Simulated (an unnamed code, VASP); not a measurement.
# RuS2: VASP beside the unnamed code

INCAR

```
ALGO     = Normal         # electronic algorithm
EDIFF    = 1E-6           # SCF threshold, eV
ENCUT    = 520            # plane-wave cutoff, eV
GGA      = PE             # functional
ISIF     = 2              # what is computed and relaxed
ISMEAR   = -1             # smearing method
LASPH    = True           # aspherical terms in the spheres
LCHARG   = True           # write CHGCAR
LELF     = True           # ELF
LREAL    = False          # projectors in reciprocal space
LVHAR    = True         
LWAVE    = False          # write WAVECAR
NBANDS   = 64             # bands
NELM     = 80             # most SCF steps
PREC     = Accurate       # precision mode
SIGMA    = 0.05           # smearing width, eV
```

KPOINTS

```
k-points
0
Gamma
  5 5 5
```

Contents of POSCAR:

```
RuS2
1.0
    5.6106000000      0.0000000000      0.0000000000
    0.0000000000      5.6106000000      0.0000000000
    0.0000000000      0.0000000000      5.6106000000
Ru S
4 8
Direct
    0.0000000000      0.5000000000      0.5000000000
    0.5000000000      0.5000000000      0.0000000000
    0.5000000000      0.0000000000      0.5000000000
    0.0000000000      0.0000000000      0.0000000000
    0.3883100000      0.1116900000      0.8883100000
    0.1116900000      0.8883100000      0.3883100000
    0.8883100000      0.3883100000      0.1116900000
    0.6116900000      0.6116900000      0.6116900000
    0.6116900000      0.8883100000      0.1116900000
    0.8883100000      0.1116900000      0.6116900000
    0.1116900000      0.6116900000      0.8883100000
    0.3883100000      0.3883100000      0.3883100000
```

input.yaml

```yaml
crystal:
  lattice:
    - [5.6106, 0.0, 0.0]
    - [0.0, 5.6106, 0.0]
    - [0.0, 0.0, 5.6106]
  atoms:
    - { symbol: Ru, position: [0.0, 0.5, 0.5] }
    - { symbol: Ru, position: [0.5, 0.5, 0.0] }
    - { symbol: Ru, position: [0.5, 0.0, 0.5] }
    - { symbol: Ru, position: [0.0, 0.0, 0.0] }
    - { symbol: S, position: [0.38831, 0.11169, 0.88831] }
    - { symbol: S, position: [0.11169, 0.88831, 0.38831] }
    - { symbol: S, position: [0.88831, 0.38831, 0.11169] }
    - { symbol: S, position: [0.61169, 0.61169, 0.61169] }
    - { symbol: S, position: [0.61169, 0.88831, 0.11169] }
    - { symbol: S, position: [0.88831, 0.11169, 0.61169] }
    - { symbol: S, position: [0.11169, 0.61169, 0.88831] }
    - { symbol: S, position: [0.38831, 0.38831, 0.38831] }
kpoints:
  mp_grid: { grid: [5, 5, 5] }
scf:
  occupations: { method: fermi_dirac, width: 0.05 }
hamiltonian:
  xc: pbe
  pseudopotentials: { kind: all_electron, lapw: { basis_error: 0.001 } }
output:
  forces: true
  stress: true
  eigenvalues: true
  populations: true
```

Alike in both runs: task single point; functional PBE; k mesh 5 × 5 × 5; occupations fermi-dirac, width 0.05 eV; no spin polarisation.

|  | VASP | unnamed code |
| --- | --- | --- |
| version | VASP 6.6.1 | unnamed code |
| potentials or method | VASP PAW PBE potentials, release 64 (Ru_pv, S), cutoff 520 eV | all-electron LAPW, scalar-relativistic |

The unnamed code gave:

- gap on the k mesh at the Fermi level (eV): 0.75
- least direct gap on the mesh (eV): 0.97
- pressure (GPa): 3.8
- rms of the force components (eV/Å): 0.122

Problem. Which values does VASP return?

Solution. gap on the k mesh at the Fermi level (eV): 0.74; least direct gap on the mesh (eV): 0.96; pressure (GPa): 3.4; rms of the force components (eV/Å): 0.099.

Atom by atom the forces differ by 0.023 eV/Å (rms over components). The unnamed code ran all-electron here, and VASP with PAW potentials.

Time and hardware:

|  | VASP | unnamed code |
| --- | --- | --- |
| wall time | not given | 16 s |
| run on | 1 core | 8 threads |
| processor | AMD EPYC 9R45 (Zen 5) | Intel Xeon Platinum 8259CL (Skylake/Cascade Lake) |
| launch command | `mpirun -np 1 vasp_std > vasp.out` | `dft run input.yaml --threads 8 --pin off --max-ram 24576MiB --backend cpu --events-out ev --progress --plain --runs-dir out` |

Each time is that of a single run on a host shared with other jobs, which can slow it. A run may also have computed things that aren't shown. The unnamed code was a development build.
